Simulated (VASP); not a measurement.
# Pb (P6/mmm) in VASP: notebook, part 2 of 2

VASP 6.6.1. The steps go on from the part before.

## (4) Single point, r2SCAN

This run uses another cell than the first one, of 31.29 Å³/atom.

POSCAR reads:

```
Pb
1.0
    5.6423148462      0.0000000000      0.0000000000
   -2.8211574231      4.8863879929      0.0000000000
    0.0000000000      0.0000000000      3.4050410445
Pb
3
Direct
    1.0000000000      1.0000000000      0.0000000000
    0.3333333333      0.6666666667      0.5000000000
    0.6666666667      0.3333333333      0.5000000000
```

INCAR.step1 reads:

```
PREC = Accurate
ENCUT = 520
ISMEAR = -1
SIGMA = 0.1
LREAL = False
LASPH = True
NELM = 60
NBANDS = 28
GGA = PE
ALGO = Normal
EDIFF = 1E-4
LWAVE = True
LCHARG = False
```

INCAR.step2 reads:

```
PREC = Accurate
ENCUT = 520
EDIFF = 1E-6
ISMEAR = -1
SIGMA = 0.1
LREAL = False
LASPH = True
NELM = 60
ALGO = Normal
ISIF = 2
LWAVE = False
LCHARG = False
METAGGA = R2SCAN
LMIXTAU = True
NBANDS = 28
ISTART = 1
```

KPOINTS reads:

```
regular mesh
0
Gamma
  9 9 12
```

Potentials or basis: VASP PAW PBE potentials, release 64 (Pb_d).

Started as:

```console
cat potpaw_PBE.64/Pb_d/POTCAR > POTCAR
cp INCAR.step1 INCAR
mpirun -np 1 vasp_std > vasp.out
cp INCAR.step2 INCAR
mpirun -np 1 vasp_std > vasp.out
```

OUTCAR:

```text
PREC = Accurate
   ENCUT = 520
   EDIFF = 1E-6
   ISMEAR = -1
   LREAL = False
   LASPH = True
   NELM = 60
   ISIF = 2
   METAGGA = R2SCAN
   ISTART = 1

 ion  position               nearest neighbor table
   1  0.000  0.000  0.000-   2 3.68   3 3.68   2 3.68   3 3.68   2 3.68   2 3.68   3 3.68   3 3.68
                             3 3.68   3 3.68   2 3.68   2 3.68
   2  0.333  0.667  0.500-   3 3.26   3 3.26   3 3.26   1 3.68   1 3.68   1 3.68   1 3.68   1 3.68
                             1 3.68
   3  0.667  0.333  0.500-   2 3.26   2 3.26   2 3.26   1 3.68   1 3.68   1 3.68   1 3.68   1 3.68
                             1 3.68

  LATTYP: Found a hexagonal cell.
 ALAT       =     5.6423148462
 C/A-ratio  =     0.6034829919

  Lattice vectors:

 A1 = (   5.6423148462,   0.0000000000,   0.0000000000)
 A2 = (  -2.8211574231,   4.8863879929,   0.0000000000)
 A3 = (   0.0000000000,   0.0000000000,   3.4050410445)

Analysis of symmetry for initial positions (statically):
=====================================================================
 Subroutine PRICEL returns:
 Original cell was already a primitive cell.

 Routine SETGRP: Setting up the symmetry group for a
 hexagonal supercell.

 Subroutine GETGRP returns: Found 24 space group operations
 (whereof 24 operations were pure point group operations)
 out of a pool of 24 trial point group operations.

The static configuration has the point symmetry D_6h.

Analysis of symmetry for dynamics (positions and initial velocities):
=====================================================================
 Subroutine PRICEL returns:
 Original cell was already a primitive cell.

 Routine SETGRP: Setting up the symmetry group for a
 hexagonal supercell.

 Subroutine GETGRP returns: Found 24 space group operations
 (whereof 24 operations were pure point group operations)
[... 113 lines left out ...]
   TEBEG  =    0.0;   TEEND  =   0.0 temperature during run
   PSTRESS=    0.0 pullay stress
   NELECT =      42.0000    total number of electrons
   NUPDOWN=      -1.0000    fix difference up-down
   EMIN   =  10.00;   EMAX   =-10.00  energy-range for DOS
   EFERMI =   0.00;   METHOD = LEGACY
   ISMEAR =    -1;   SIGMA  =   0.10  broadening in eV -4-tet -1-fermi 0-gaus
   EFERMI_NEDOS =   21; number of points for ismear=-14 and -15
   IALGO  =     38    algorithm
   IMIX   =      4    mixing-type and parameters
     AMIX     =   0.40;   BMIX     =  1.00
     AMIX_MAG =   1.60;   BMIX_MAG =  1.00
  volume/ion in A,a.u.               =      31.29       211.18
  Fermi-wavevector in a.u.,A,eV,Ry     =   1.252090  2.366106 21.330237  1.567728
  Thomas-Fermi vector in A             =   2.386006
   LORBIT       =      0    0 simple, 1 ext, 2 COOP (PROOUT), +10 PAW based schemes
   METAGGA = R2SCAN    functional components
   LHFCALC =     F    Hartree Fock is set to
   AEXX    =    0.0000 exact exchange contribution
   IVDW    =     0    specifies the selected vdW correction
   LEPSILON=     F    determine dielectric tensor
   LRPA    =     F    only Hartree local field effects (RPA)
 non-spin polarized calculation
  energy-cutoff  :      520.00
  volume of cell :       93.88
 maximum number of plane-waves:      2581
 NGX is ok and might be reduce to    42

 number of electron      41.9999991 magnetization

 Free energy of the ion-electron system (eV)
  ---------------------------------------------------
  ext. energy  EPLUGINS =         0.00000000
  ---------------------------------------------------
  free energy    TOTEN  =      -168.72851202 eV

  energy without entropy =     -168.67238766  energy(sigma->0) =     -168.70044984

 E-fermi :   6.8704     XC(G=0): -10.7394

 val. band max:        6.8642645710   @ k =   0.2222   0.0000   0.0833
 cond. band min:       6.8884272641   @ k =   0.1111   0.1111   0.5000
 fundamental gap:      0.0241626931
 Fermi energy:         6.8703902508

 k-point     1 :       0.0000    0.0000    0.0000
  band No.  band energies     occupation
      1     -11.1034      2.00000
      2     -10.9311      2.00000
      3     -10.9311      2.00000
      4     -10.9194      2.00000
      5     -10.8565      2.00000
      6     -10.8565      2.00000
[... 733 lines left out ...]
     27      12.0186      0.00000
     28      15.5170      0.00000

 [... further k-points ...]
[... 5 lines left out ...]
  --------------------------------------------------------------------------------------
  -------------------------------------------------------------------------------------
  Total       -0.0271141     -0.0271141     -0.1220000      0.0000000      0.0000000     -0.0000000
  in kB       -0.4627404     -0.4627404     -2.0821057      0.0000000      0.0000000     -0.0000000
  external PRESSURE =      -1.0025288 kB  Pullay stress =       0.0000000 kB

 VOLUME and BASIS-vectors are now :
 -----------------------------------------------------------------------------
  energy-cutoff  :      520.00
  volume of cell :       93.88
      direct lattice vectors                 reciprocal lattice vectors
     5.642314846  0.000000000  0.000000000     0.177232222  0.102325071  0.000000000
    -2.821157423  4.886387993  0.000000000     0.000000000  0.204650143  0.000000000
     0.000000000  0.000000000  3.405041044     0.000000000  0.000000000  0.293682216

 POSITION                                       TOTAL-FORCE (eV/Angst)
 -----------------------------------------------------------------------------------
      0.00000      0.00000      0.00000         0.000000      0.000000      0.000000
     -0.00000      3.25759      1.70252        -0.000000     -0.000000     -0.000000
      2.82116      1.62880      1.70252         0.000000      0.000000      0.000000
 -----------------------------------------------------------------------------------
    total drift:                                0.000000      0.000000     -0.000000

  FREE ENERGIE OF THE ION-ELECTRON SYSTEM (eV)
  ---------------------------------------------------
  free  energy   TOTEN  =      -168.7285120158 eV

  energy  without entropy=     -168.6723876562  energy(sigma->0) =     -168.70044984
```

OSZICAR.step1:

```text
N       E                     dE             d eps       ncg     rms          rms(c)
DAV:   1     0.484325513190E+03    0.48433E+03   -0.20771E+04  4704   0.181E+03
DAV:   2     0.305590826011E+02   -0.45377E+03   -0.44658E+03  4736   0.468E+02
DAV:   3    -0.903854289586E+01   -0.39598E+02   -0.39095E+02  5748   0.178E+02
DAV:   4    -0.105314693893E+02   -0.14929E+01   -0.14904E+01  5536   0.394E+01
DAV:   5    -0.105953611586E+02   -0.63892E-01   -0.63889E-01  6140   0.698E+00    0.992E-01
DAV:   6    -0.105588052336E+02    0.36556E-01   -0.76896E-02  6656   0.556E+00    0.510E-01
DAV:   7    -0.105527205775E+02    0.60847E-02   -0.67215E-02  5972   0.308E+00    0.193E-01
DAV:   8    -0.105525956108E+02    0.12497E-03   -0.59501E-03  5820   0.142E+00    0.106E-01
DAV:   9    -0.105526265254E+02   -0.30915E-04   -0.58024E-04  5036   0.323E-01
   1 F= -.10552627E+02 E0= -.10523094E+02  d E =-.590645E-01
```

It took 9.3 min on 1 thread of Intel Xeon Platinum 8488C (Sapphire Rapids), shared host; peak memory 0.33 GiB.

Results:

```yaml
Free_energy: -168.7285 eV
Pressure: -0.1 GPa
Band_gap_on_the_k_mesh: zero (bands 21 and 22 overlap by 3.89 eV)
```

Caveat: the PAW data sets were made with another functional, which shifts forces and pressure a little; spin-orbit coupling is left out, which moves the levels of the heavy elements.

## (5) Summary

| cell | k mesh | gap on the mesh (eV) | pressure (GPa) |
| --- | --- | --- | --- |
| a = 5.789, b = 5.789, c = 3.494 Å, angles 90.0, 90.0, 120.0°, 3 atoms | 7 × 7 × 10 | none | -2.7 |
| a = 5.860, b = 5.860, c = 3.536 Å, angles 90.0, 90.0, 120.0°, 3 atoms | 7 × 7 × 10 | none | -3.7 |
| a = 5.642, b = 5.642, c = 3.405 Å, angles 90.0, 90.0, 120.0°, 3 atoms | 9 × 9 × 12 | none | -0.1 |

Alike in all rows: task single point; level r2SCAN; potentials or basis VASP PAW PBE potentials, release 64 (Pb_d); no spin polarisation; cutoff (eV) 520; smearing fermi-dirac 0.1 eV.

Caveats: the PAW data sets were made with another functional, which shifts forces and pressure a little; spin-orbit coupling is left out, which moves the levels of the heavy elements; the cell stands under tension (at least some runs).

Absolute energies hang on the potentials; compare differences alone.

The gap in the log of VASP goes by the Fermi energy; the results here count the filled bands.